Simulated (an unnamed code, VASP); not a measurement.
# PdSeO: VASP beside the unnamed code

```xyz
3
Lattice="3.3791 0.0000 0.0000 -1.6896 2.8093 0.0000 0.0000 0.0000 29.3527" Properties=species:S:1:pos:R:3 pbc="T T T"
Pd    0.0000    0.0073    9.1538
O     0.0000    1.8958   10.1238
Se    1.6896    0.9063    7.7224
```

Change from the starting cell: uniaxial_y strain -4.0%.

Alike in both runs: task single point; functional r2SCAN; k mesh 12 × 12 × 1; no spin polarisation.

|  | VASP | unnamed code |
| --- | --- | --- |
| version | VASP 6.6.1 | unnamed code |
| potentials or method | VASP PAW PBE potentials, release 64 (Pd, O, Se) | plane waves, PAW |
| plane-wave cutoff (eV) | 520 | 500 |
| occupations | gaussian, width 0.01 eV | fixed |
| valence electrons in the cell | 22 | 40 |

|  | VASP | unnamed code | unnamed code less VASP |
| --- | --- | --- | --- |
| gap on the k mesh at the Fermi level (eV) | 0.43 | 0.43 | +0.004 |
| rms of the force components (eV/Å) | 0.015 | 0.001 | -0.0135 |

VASP's potentials were made for PBE, not for r2SCAN. Atom by atom the forces differ by 0.016 eV/Å (rms over components). VASP's potentials hold 22 valence electrons a cell and the unnamed code's 40, so a difference there can come from the potentials and not from the codes.

Time and hardware:

|  | VASP | unnamed code |
| --- | --- | --- |
| wall time | not given | 51 s |
| run on | 1 core | 4 threads |
| processor | Intel Xeon 6975P-C (Granite Rapids) | Arm Neoverse N1 |
| launch command | `mpirun -np 1 vasp_std > vasp.out` | `dft run input.yaml --threads 4 --pin off --max-ram 5529MiB --backend cpu --events-out ev --progress --plain --runs-dir out` |

Each run was timed once on a shared host, so it is rough. A time includes anything else that the run computed. The unnamed code was a development build.
